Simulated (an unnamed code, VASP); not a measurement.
## One calculation of Sc3BP2, two programs

```
CELL_PARAMETERS angstrom
-1.84159 1.84159 7.76310
1.84159 -1.84159 7.76310
1.84159 1.84159 -7.76310
ATOMIC_POSITIONS crystal
Sc 0.83796 0.83796 0.00000
Sc 0.16204 0.16204 0.00000
Sc 0.50000 0.50000 0.00000
B 0.00000 0.00000 0.00000
P 0.33259 0.33259 0.00000
P 0.66741 0.66741 0.00000
```

Alike in both runs: functional PBE; k mesh 12 × 12 × 12; occupations gaussian, width 0.1 eV; no spin polarisation.

The unnamed code relaxed the structure, and its values are those at the end. VASP's run is a single point on that final structure, the one shown.

|  | VASP | unnamed code |
| --- | --- | --- |
| version | VASP 6.6.1 | unnamed code |
| potentials or method | VASP PAW PBE potentials, release 64 (Sc_sv, B, P) | scalar-relativistic, plane waves, PAW |
| plane-wave cutoff (eV) | 520 | 420 |
| valence electrons in the cell | 46 | 46 |

```tsv
	VASP	unnamed code	unnamed code less VASP
gap on the k mesh at the Fermi level (eV)	none	none	-
pressure (GPa)	0.2	0.0	-0.17
```

A gap of «none» marks a metal or a gap that the smearing closes.

Cost of the runs:

|  | unnamed code | VASP |
| --- | --- | --- |
| wall time | 101 s | not given |
| run on | 1 thread | 1 core |
| processor | Intel Xeon Platinum 8375C (Ice Lake) | Intel Xeon 6975P-C (Granite Rapids) |
| launch command | `dft run input.yaml --threads 1 --pin off --max-ram 2560MiB --backend cpu --events-out ev --progress --plain --runs-dir out` | `mpirun -np 1 vasp_std > vasp.out` |

Each run was timed once on a shared host, so it is rough. The unnamed code's time covers its whole relaxation, of 4 steps. The unnamed code was a development build.
